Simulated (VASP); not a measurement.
Input of a VASP 6.6.1 run:

POSCAR

```
SiRu
1.0
    2.9130404680      0.0000000000      0.0000000000
    0.0000000000      2.9130404680      0.0000000000
    0.0000000000      0.0000000000      2.9130404680
Si Ru
1 1
Direct
    0.5000000000      0.5000000000      0.5000000000
    0.0000000000      0.0000000000      0.0000000000
```

File INCAR.step1:

```
ALGO = Normal
EDIFF = 1E-4
ENCUT = 520
GGA = PE
ISMEAR = 0
LASPH = T
LCHARG = F
LREAL = F
LWAVE = T
NBANDS = 16
NELM = 100
PREC = Accurate
SIGMA = 0.1
```

The input INCAR.step2:

```
ALGO = Normal
EDIFF = 1E-7
ENCUT = 520
ISIF = 2
ISMEAR = 0
ISTART = 1
LASPH = T
LCHARG = F
LMIXTAU = T
LREAL = F
LWAVE = F
METAGGA = R2SCAN
NBANDS = 16
NELM = 100
PREC = Accurate
SIGMA = 0.1
```

File KPOINTS:

```
k-points
0
Gamma
  14 14 14
```

Potentials or basis: VASP PAW PBE potentials, release 64 (Si, Ru_pv).

Command:

```sh
$ cat potpaw_PBE.64/Si/POTCAR potpaw_PBE.64/Ru_pv/POTCAR > POTCAR
$ cp INCAR.step1 INCAR
$ mpirun -np 1 vasp_std > vasp.out
$ cp INCAR.step2 INCAR
$ mpirun -np 1 vasp_std > vasp.out
```

Problem. Predict the band gap on the k mesh.

Solution. Zero (band 9 reaches 14.38 eV, above the bottom of band 10 at 13.33 eV).

Problem. What does it give for the pressure?

Solution. 0.8 GPa.

Caveat: the PAW data sets were made with another functional, which shifts forces and pressure a little.

The r2SCAN single point behind this (2 atoms in its input) took 2.6 min of wall time on one MPI rank of AMD EPYC 7R43 (Zen 3). The host was shared with other jobs, which can slow a run.
